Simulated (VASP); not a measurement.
Set up this calculation in VASP 6.6.1, as the native input.

```
Task                   : single point
Functional             : PBEsol
Potentials or basis    : VASP PAW PBE potentials, release 64 (Zn, Sn_d, P)
Cutoff                 : 400 eV
k mesh                 : 4 × 4 × 4
Occupations            : fermi-dirac, width 0.146 eV
Spin                   : no spin polarisation
Dipole correction      : no
Further INCAR settings : ALGO = Normal; EDIFF = 1e-06; NBANDS = 46
```

The structure of ZnSnP2 lies in POSCAR:

```
ZnSnP2
1.0
   -2.8321260000      2.8321260000      5.6774360000
    2.8321260000     -2.8321260000      5.6774360000
    2.8321260000      2.8321260000     -5.6774360000
Zn Sn P
2 2 4
Direct
    0.7826330269      0.2354020774      0.5165465802
    0.0381804655      0.0101940694      0.0493269014
    0.2442808021      0.7466664657      0.4668303953
    0.5024560311      0.5116048119      0.0405442766
    0.3849143671      0.3495181665      0.4910274119
    0.6670469793      0.1064003132     -0.0155868771
    0.0916905059      0.6049476844      0.9393007232
    0.8474118568      0.9179060721      0.5419114474
```

One way to write it, as run:

INCAR

```
SYSTEM = ZnSnP2
PREC = Accurate
ENCUT = 400
EDIFF = 1E-6
ISMEAR = -1
SIGMA = 0.146
LREAL = .FALSE.
LASPH = .TRUE.
NELM = 120
ALGO = Normal
ISIF = 2
LWAVE = .FALSE.
LCHARG = .FALSE.
GGA = PS
NBANDS = 46
GGA_COMPAT = .FALSE.
```

KPOINTS

```
regular mesh
0
G
  4 4 4
  0 0 0
```

Potentials or basis: VASP PAW PBE potentials, release 64 (Zn, Sn_d, P).

Command:

```bash
$ cat potpaw_PBE.64/Zn/POTCAR potpaw_PBE.64/Sn_d/POTCAR potpaw_PBE.64/P/POTCAR > POTCAR
$ mpirun -np 1 vasp_std > vasp.out
```

Results of the run:

- Pressure: 0.0 GPa
- Largest force: 2.191 eV/Å
- Band gap on the k mesh: 0.17 eV

Caveat: the atoms stand as in a frame of molecular dynamics; the PAW data sets were made with another functional, which shifts forces and pressure a little; spin-orbit coupling is left out, which moves the levels of the heavy elements.

It took 2.1 min on 1 thread of Intel(R) Xeon(R) 6975P-C (Granite Rapids) (shared host), peak memory 0.4 GiB.
